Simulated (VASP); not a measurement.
**Bi: single point with PBEsol+D3(BJ)**

The system is Bi.

```
Bi
1.0
    -1.97993    1.97993    1.97993
     1.97993   -1.97993    1.97993
     1.97993    1.97993   -1.97993
Bi
1
Direct
  0.00000 0.00000 0.00000
```

This isn't the form of Bi at room conditions, which is rhombohedral.

| Item | Value |
| --- | --- |
| Program | VASP 6.6.1 |
| Task | single point |
| Functional | PBEsol |
| Dispersion | D3(BJ) |
| Potentials or basis | VASP PAW PBE potentials, release 64 (Bi_d) |
| Cutoff | 500 eV |
| k mesh | 16 × 16 × 16 |
| Occupations | gaussian, width 0.1 eV |
| Spin | no spin polarisation |

```yaml
Pressure: -4.8 GPa
Band_gap_on_the_k_mesh: zero (an odd number of electrons rules out a gap without spin polarisation)
Dispersion_energy_per_atom: -0.524 eV
```

Levels at points of the mesh, in eV from the Fermi level:
```csv
k point,band 4,band 5,band 6,band 7,band 8,band 9,band 10,band 11
"(0.00, 0.00, 0.00)",-22.80,-22.80,-13.52,5.16,5.16,5.16,9.15,10.50
"(0.50, 0.00, 0.00)",-22.80,-22.71,-10.46,-5.07,1.60,3.48,5.99,7.60
"(0.50, 0.50, 0.50)",-22.73,-22.73,-8.35,-1.79,-1.79,-1.79,3.54,3.54
```

Run time: 44 s on 1 thread of Intel(R) Xeon(R) Processor (Emerald Rapids), on a shared host, peak memory 0.2 GiB.

Caveat: the cell stands under tension; the PAW data sets were made with another functional, which shifts forces and pressure a little; spin-orbit coupling is left out, which moves the levels of the heavy elements.
